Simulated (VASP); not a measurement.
Input of a VASP 6.6.1 run:

INCAR

```
ALGO = Normal
EDIFF = 1E-6
ENCUT = 520
GGA = PE
ISIF = 2
ISMEAR = -1
LASPH = T
LCHARG = F
LREAL = F
LWAVE = F
NBANDS = 10
NELM = 100
PREC = Accurate
SIGMA = 0.05
```

KPOINTS

```
k-points
0
Gamma
  21 21 21
```

Contents of POSCAR:

```
Co
1.0
   -1.2824517723      1.2824517723      1.2824517723
    1.2824517723     -1.2824517723      1.2824517723
    1.2824517723      1.2824517723     -1.2824517723
Co
1
Direct
    0.0000000000      0.0000000000      0.0000000000
```

Potentials or basis: VASP PAW PBE potentials, release 64 (Co).

The run is started by

```console
$ cat potpaw_PBE.64/Co/POTCAR > POTCAR
$ mpirun -np 1 vasp_std > vasp.out
```

Q: What does it give for the pressure?

A: 87.8 GPa.

Caveat: the run has no spin polarisation. Spin polarisation is off, so any magnetic state and its effect on volume and gap are missing.

The PBE single point behind this took 27 s of wall time on one MPI rank of AMD EPYC 7R43 (Zen 3). The host was shared, so the time is rough.
